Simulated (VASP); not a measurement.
# Li2B3 (P6/mmm) in VASP: further runs

Li2B3 is run at these levels: PBE; tasks: single point, relaxation of cell and atoms.

Everything below comes from runs of VASP 6.6.1. Logs are shortened: lines on timing, memory, paths and dates and some standing lists are left out, and cuts for length are marked.

## (1) The cell of the first run

It takes space group P6/mmm (No. 191, hexagonal). Conventional cell: a = 3.456 Å, b = 3.456 Å, c = 6.309 Å, α = 90.00°, β = 90.00°, γ = 120.00°. Within 3.0 Å of Li (site symmetry 6mm) lie 6 B at 2.25 Å and 1 Li at 2.87 Å. B (site symmetry mmm) has 4 B at 1.73 Å and 4 Li at 2.25 Å within 2.3 Å.

The cell was generated, and may not be a known phase.

## (2) Single point, PBE

Input file INCAR:

```
PREC = Accurate
ENCUT = 750
EDIFF = 1E-6
ISMEAR = 0
SIGMA = 0.2
LREAL = False
LASPH = True
NELM = 120
ALGO = Normal
ISIF = 2
LWAVE = False
LCHARG = True
GGA = PE
LELF = True
LVHAR = True
NBANDS = 16
GGA_COMPAT = False
```

Input file KPOINTS:

```
Automatic mesh
0
Gamma
  6 6 3
```

Input file POSCAR:

```
Li2B3
1.0
    3.4564200560      0.0000000031      0.0000000000
   -1.7282100307      2.9933475731      0.0000000000
    0.0000000000      0.0000000000      6.3093248731
Li B
2 3
Direct
    0.0000000000      0.0000000000      0.2725757281
    0.0000000000      0.0000000000      0.7274242719
    0.5000000000      0.0000000000      0.5000000000
    0.0000000000      0.5000000000      0.5000000000
    0.5000000000      0.5000000000      0.5000000000
```

Potentials or basis: VASP PAW PBE potentials, release 64 (Li_sv, B).

Run with:

```
cat potpaw_PBE.64/Li_sv/POTCAR potpaw_PBE.64/B/POTCAR > POTCAR
mpirun -np 1 vasp_std > vasp.out
```

OUTCAR:

```text
PREC = Accurate
   ENCUT = 750
   EDIFF = 1E-6
   ISMEAR = 0
   LREAL = False
   LASPH = True
   NELM = 120
   ISIF = 2
   GGA = PE

 ion  position               nearest neighbor table
   1  0.000  0.000  0.273-   5 2.25   5 2.25   3 2.25   3 2.25   4 2.25   4 2.25
   2  0.000  0.000  0.727-   5 2.25   5 2.25   3 2.25   3 2.25   4 2.25   4 2.25
   3  0.500  0.000  0.500-   4 1.73   4 1.73   5 1.73   5 1.73   1 2.25   1 2.25   2 2.25   2 2.25

   4  0.000  0.500  0.500-   3 1.73   3 1.73   5 1.73   5 1.73   1 2.25   2 2.25   1 2.25   2 2.25

   5  0.500  0.500  0.500-   4 1.73   4 1.73   3 1.73   3 1.73   1 2.25   2 2.25   1 2.25   2 2.25

  LATTYP: Found a hexagonal cell.
 ALAT       =     3.4564200560
 C/A-ratio  =     1.8253929704

  Lattice vectors:

 A1 = (   3.4564200560,   0.0000000031,   0.0000000000)
 A2 = (  -1.7282100307,   2.9933475731,   0.0000000000)
 A3 = (   0.0000000000,   0.0000000000,   6.3093248731)

Analysis of symmetry for initial positions (statically):
=====================================================================
 Subroutine PRICEL returns:
 Original cell was already a primitive cell.

 Routine SETGRP: Setting up the symmetry group for a
 hexagonal supercell.

 Subroutine GETGRP returns: Found 24 space group operations
 (whereof 24 operations were pure point group operations)
 out of a pool of 24 trial point group operations.

The static configuration has the point symmetry D_6h.

Analysis of symmetry for dynamics (positions and initial velocities):
=====================================================================
 Subroutine PRICEL returns:
 Original cell was already a primitive cell.

 Routine SETGRP: Setting up the symmetry group for a
 hexagonal supercell.

 Subroutine GETGRP returns: Found 24 space group operations
 (whereof 24 operations were pure point group operations)
 out of a pool of 24 trial point group operations.

The dynamic configuration has the point symmetry D_6h.

 Subroutine INISYM returns: Found 24 space group operations
 (whereof 24 operations are pure point group operations),
 and found     1 'primitive' translations

----------------------------------------------------------------------------------------

                                     Primitive cell

  volume of cell :      65.2780

  direct lattice vectors                    reciprocal lattice vectors
     3.456420056  0.000000003  0.000000000     0.289316687  0.167037067  0.000000000
    -1.728210031  2.993347573  0.000000000    -0.000000000  0.334074134  0.000000000
     0.000000000  0.000000000  6.309324873     0.000000000  0.000000000  0.158495563

  length of vectors
     3.456420056  3.456420056  6.309324873     0.334074134  0.334074134  0.158495563

  position of ions in fractional coordinates (direct lattice)
     0.000000000  0.000000000  0.272575728
     0.000000000  0.000000000  0.727424272
     0.500000000  0.000000000  0.500000000
     0.000000000  0.500000000  0.500000000
     0.500000000  0.500000000  0.500000000

  ion indices of the primitive-cell ions
   primitive index   ion index
                 1           1
                 2           2
                 3           3
                 4           4
                 5           5

----------------------------------------------------------------------------------------

 KPOINTS: Automatic mesh

Automatic generation of k-mesh.
 Grid dimensions read from file:
 generate k-points for:    6    6    3

 Generating k-lattice:

  Cartesian coordinates                     Fractional coordinates (reciprocal lattice)
     0.048219448  0.027839511  0.000000000     0.166666667  0.000000000  0.000000000
    -0.000000000  0.055679022  0.000000000     0.000000000  0.166666667  0.000000000
     0.000000000  0.000000000  0.052831854     0.000000000  0.000000000  0.333333333

  Length of vectors
     0.055679022  0.055679022  0.052831854

  Shift w.r.t. Gamma in fractional coordinates (k-lattice)
     0.000000000  0.000000000  0.000000000

 Subroutine IBZKPT returns following result:
 ===========================================

 Found     14 irreducible k-points:

 Following reciprocal coordinates:
            Coordinates               Weight
  0.000000  0.000000  0.000000      1.000000
  0.166667 -0.000000  0.000000      6.000000
  0.333333 -0.000000  0.000000      6.000000
  0.500000 -0.000000  0.000000      3.000000
  0.166667  0.166667  0.000000      6.000000
  0.333333  0.166667  0.000000     12.000000
  0.333333  0.333333  0.000000      2.000000
  0.000000  0.000000  0.333333      2.000000
  0.166667 -0.000000  0.333333     12.000000
  0.333333 -0.000000  0.333333     12.000000
  0.500000 -0.000000  0.333333      6.000000
  0.166667  0.166667  0.333333     12.000000
  0.333333  0.166667  0.333333     24.000000
  0.333333  0.333333  0.333333      4.000000
   k-points           NKPTS =     14   k-points in BZ     NKDIM =     14   number of bands    NBANDS=     16
   number of dos      NEDOS =    301   number of ions     NIONS =      5
   total plane-waves  NPLWV =  57344
   dimension x,y,z NGX =    32 NGY =   32 NGZ =   56
   dimension x,y,z NGXF=    64 NGYF=   64 NGZF=  112
   ions per type =               2   3
   NGX,Y,Z   is equivalent  to a cutoff of  15.39, 15.39, 14.76 a.u.
   NGXF,Y,Z  is equivalent  to a cutoff of  30.78, 30.78, 29.51 a.u.
 SYSTEM =  unknown system
   PREC   = accura    normal or accurate (medium, high low for compatibility)
   ISTART =      0    job   : 0-new  1-cont  2-samecut
   ICHARG =      2    charge: 1-file 2-atom 10-const
   ISPIN  =      1    spin polarized calculation?
   LNONCOLLINEAR =      F non collinear calculations
   LSORBIT =      F    spin-orbit coupling
   LASPH  =      T    aspherical Exc in radial PAW
   ENCUT  =  750.0 eV  55.12 Ry    7.42 a.u.   7.72  7.72 14.09*2*pi/ulx,y,z
   NELM   =    120;   NELMIN=  2; NELMDL= -5     # of ELM steps
   EDIFF  = 0.1E-05   stopping-criterion for ELM
   LREAL  =      F    real-space projection
   EDIFFG = 0.1E-04   stopping-criterion for IOM
   NSW    =      0    number of steps for IOM
   IBRION =     -1    ionic relax: 0-MD 1-quasi-New 2-CG
   NFREE  =      0    steps in history (QN), initial steepest desc. (CG)
   ISIF   =      2    stress and relaxation
   ISYM   =      2    0-nonsym 1-usesym 2-fastsym
   POTIM  = 0.5000    time-step for ionic-motion
   TEBEG  =    0.0;   TEEND  =   0.0 temperature during run
   PSTRESS=    0.0 pullay stress
   NELECT =      15.0000    total number of electrons
   NUPDOWN=      -1.0000    fix difference up-down
   EMIN   =  10.00;   EMAX   =-10.00  energy-range for DOS
   EFERMI =   0.00;   METHOD = LEGACY
   ISMEAR =     0;   SIGMA  =   0.20  broadening in eV -4-tet -1-fermi 0-gaus
   EFERMI_NEDOS =   21; number of points for ismear=-14 and -15
   IALGO  =     38    algorithm
   IMIX   =      4    mixing-type and parameters
     AMIX     =   0.40;   BMIX     =  1.00
     AMIX_MAG =   1.60;   BMIX_MAG =  1.00
  volume/ion in A,a.u.               =      13.06        88.10
  Fermi-wavevector in a.u.,A,eV,Ry     =   1.002728  1.894881 13.680156  1.005463
  Thomas-Fermi vector in A             =   2.135234
   LORBIT       =      0    0 simple, 1 ext, 2 COOP (PROOUT), +10 PAW based schemes
   GGA     = PE    functional components
   LHFCALC =     F    Hartree Fock is set to
   AEXX    =    0.0000 exact exchange contribution
   IVDW    =     0    specifies the selected vdW correction
   LEPSILON=     F    determine dielectric tensor
   LRPA    =     F    only Hartree local field effects (RPA)
 non-spin polarized calculation
 Gauss-broadening in eV      SIGMA  =   0.20
  energy-cutoff  :      750.00
  volume of cell :       65.28
 maximum number of plane-waves:      3076
 NGX is ok and might be reduce to    32

 number of electron      15.0000010 magnetization

 Free energy of the ion-electron system (eV)
  ---------------------------------------------------
  ext. energy  EPLUGINS =         0.00000000
  ---------------------------------------------------
  free energy    TOTEN  =       -23.39010629 eV

  energy without entropy =      -23.34043662  energy(sigma->0) =      -23.36527145

 E-fermi :   2.1001     XC(G=0):  -8.1280

 val. band max:        2.0100867090   @ k =   0.5000  -0.0000   0.0000
 cond. band min:       2.1061320865   @ k =   0.3333   0.1667   0.0000
 fundamental gap:      0.0960453775
 Fermi energy:         2.1000619985

 k-point     1 :       0.0000    0.0000    0.0000
  band No.  band energies     occupation
      1     -43.8571      2.00000
      2     -43.8481      2.00000
      3     -10.6575      2.00000
      4      -4.1085      2.00000
      5      -2.9279      2.00000
      6       0.2846      2.00000
[... 8 lines left out ...]
     15      11.0766      0.00000
     16      12.1243      0.00000

 k-point     2 :       0.1667   -0.0000    0.0000
  band No.  band energies     occupation
      1     -43.8562      2.00000
      2     -43.8472      2.00000
      3     -10.3521      2.00000
      4      -4.5819      2.00000
      5      -2.6011      2.00000
      6      -0.8353      2.00000
[... 8 lines left out ...]
     15      11.7030      0.00000
     16      12.6765      0.00000

 k-point     3 :       0.3333   -0.0000    0.0000
  band No.  band energies     occupation
      1     -43.8544      2.00000
      2     -43.8454      2.00000
      3      -9.4647      2.00000
      4      -5.9953      2.00000
      5      -1.9913      2.00000
      6      -1.6779      2.00000
[... 8 lines left out ...]
     15      11.8013      0.00000
     16      12.1956      0.00000

 k-point     4 :       0.5000   -0.0000    0.0000
  band No.  band energies     occupation
      1     -43.8535      2.00000
      2     -43.8445      2.00000
      3      -8.4528      2.00000
      4      -7.3296      2.00000
      5      -2.3206      2.00000
      6      -0.8263      2.00000
[... 8 lines left out ...]
     15      11.1416      0.00000
     16      11.6000      0.00000

 k-point     5 :       0.1667    0.1667    0.0000
  band No.  band energies     occupation
      1     -43.8548      2.00000
      2     -43.8459      2.00000
      3      -9.7528      2.00000
      4      -5.4223      2.00000
      5      -2.4785      2.00000
      6      -1.9622      2.00000
[... 8 lines left out ...]
     15      11.0495      0.00000
     16      12.5362      0.00000

 k-point     6 :       0.3333    0.1667    0.0000
  band No.  band energies     occupation
      1     -43.8535      2.00000
      2     -43.8446      2.00000
      3      -8.6491      2.00000
      4      -6.7952      2.00000
      5      -3.6587      2.00000
      6      -0.8345      2.00000
[... 8 lines left out ...]
     15      12.4515      0.00000
     16      12.5130      0.00000

 k-point     7 :       0.3333    0.3333    0.0000
  band No.  band energies     occupation
      1     -43.8531      2.00000
      2     -43.8441      2.00000
      3      -7.5889      2.00000
      4      -7.5889      2.00000
      5      -4.7326      2.00000
      6       0.5012      2.00000
[... 8 lines left out ...]
     15      12.1471      0.00000
     16      12.2648      0.00000

 k-point     8 :       0.0000    0.0000    0.3333
  band No.  band energies     occupation
      1     -43.8565      2.00000
      2     -43.8486      2.00000
      3     -10.6548      2.00000
      4      -4.1083      2.00000
      5      -3.0761      2.00000
      6       0.2863      2.00000
[... 8 lines left out ...]
     15      11.7449      0.00000
     16      11.7449      0.00000

 k-point     9 :       0.1667   -0.0000    0.3333
  band No.  band energies     occupation
      1     -43.8556      2.00000
      2     -43.8477      2.00000
      3     -10.3494      2.00000
      4      -4.5814      2.00000
      5      -2.7466      2.00000
      6      -0.8210      2.00000
[... 8 lines left out ...]
     15      11.9046      0.00000
     16      12.9143      0.00000

 k-point    10 :       0.3333   -0.0000    0.3333
  band No.  band energies     occupation
      1     -43.8538      2.00000
      2     -43.8460      2.00000
      3      -9.4617      2.00000
      4      -5.9938      2.00000
      5      -1.9881      2.00000
      6      -1.8123      2.00000
[... 8 lines left out ...]
     15      12.4499      0.00000
     16      12.9989      0.00000

 k-point    11 :       0.5000   -0.0000    0.3333
  band No.  band energies     occupation
      1     -43.8529      2.00000
      2     -43.8451      2.00000
      3      -8.4490      2.00000
      4      -7.3285      2.00000
      5      -2.3199      2.00000
      6      -0.9439      2.00000
[... 8 lines left out ...]
     15      11.9064      0.00000
     16      12.4788      0.00000

 k-point    12 :       0.1667    0.1667    0.3333
  band No.  band energies     occupation
      1     -43.8543      2.00000
      2     -43.8464      2.00000
      3      -9.7499      2.00000
      4      -5.4211      2.00000
      5      -2.4735      2.00000
      6      -2.1010      2.00000
[... 8 lines left out ...]
     15      11.3090      0.00000
     16      13.1094      0.00000

 k-point    13 :       0.3333    0.1667    0.3333
  band No.  band energies     occupation
      1     -43.8529      2.00000
      2     -43.8451      2.00000
      3      -8.6459      2.00000
      4      -6.7933      2.00000
      5      -3.6572      2.00000
      6      -0.9590      2.00000
[... 8 lines left out ...]
     15      10.6095      0.00000
     16      12.5472      0.00000

 k-point    14 :       0.3333    0.3333    0.3333
  band No.  band energies     occupation
      1     -43.8525      2.00000
      2     -43.8447      2.00000
      3      -7.5858      2.00000
      4      -7.5858      2.00000
      5      -4.7323      2.00000
      6       0.3870      2.00000
[... 8 lines left out ...]
     15       9.6782      0.00000
     16      10.8899      0.00000

------------------------ aborting loop because EDIFF is reached ----------------------------------------

  FORCE on cell =-STRESS in cart. coord.  units (eV):
  Direction    XX          YY          ZZ          XY          YZ          ZX
  --------------------------------------------------------------------------------------
  -------------------------------------------------------------------------------------
  Total        0.1793392      0.1793392      0.2372267     -0.0000000     -0.0000000     -0.0000000
  in kB        4.4016876      4.4016876      5.8224749     -0.0000000     -0.0000000     -0.0000000
  external PRESSURE =       4.8752833 kB  Pullay stress =       0.0000000 kB

 VOLUME and BASIS-vectors are now :
 -----------------------------------------------------------------------------
  energy-cutoff  :      750.00
  volume of cell :       65.28
      direct lattice vectors                 reciprocal lattice vectors
     3.456420056  0.000000003  0.000000000     0.289316687  0.167037067  0.000000000
    -1.728210031  2.993347573  0.000000000    -0.000000000  0.334074134  0.000000000
     0.000000000  0.000000000  6.309324873     0.000000000  0.000000000  0.158495563

 POSITION                                       TOTAL-FORCE (eV/Angst)
 -----------------------------------------------------------------------------------
      0.00000      0.00000      1.71977        -0.000000     -0.000000     -0.033454
      0.00000      0.00000      4.58956         0.000000     -0.000000      0.033454
      1.72821      0.00000      3.15466        -0.000000      0.000000      0.000000
     -0.86411      1.49667      3.15466        -0.000000      0.000000      0.000000
      0.86411      1.49667      3.15466        -0.000000      0.000000      0.000000
 -----------------------------------------------------------------------------------
    total drift:                                0.000000      0.000000     -0.000000

  FREE ENERGIE OF THE ION-ELECTRON SYSTEM (eV)
  ---------------------------------------------------
  free  energy   TOTEN  =       -23.3901062911 eV

  energy  without entropy=      -23.3404366150  energy(sigma->0) =      -23.36527145
```

Wall time 28 s (1 thread of AMD EPYC 7R13, shared host); peak memory 0.23 GiB.

What came out:

| Item | Value |
| --- | --- |
| Free energy | -23.3901 eV |
| Pressure | 0.5 GPa |
| Largest force | 0.033 eV/Å |
| Band gap on the k mesh | zero (an odd number of electrons rules out a gap without spin polarisation) |

Forces in eV/Å, atoms in the order of the input:
```
Li   0.000  0.000 -0.033
Li   0.000  0.000  0.033
B    0.000  0.000  0.000
B    0.000  0.000  0.000
B    0.000  0.000  0.000
```

Stress tensor (GPa, compression positive):
```
0.44 0.00 0.00
0.00 0.44 0.00
0.00 0.00 0.58
```

Caveat: an odd number of electrons without spin polarisation forces a metal; a magnetic or distorted state may lie lower.

(Part 1 of 2 ends here.)

The gap in the log of VASP goes by the Fermi energy; the results here count the filled bands.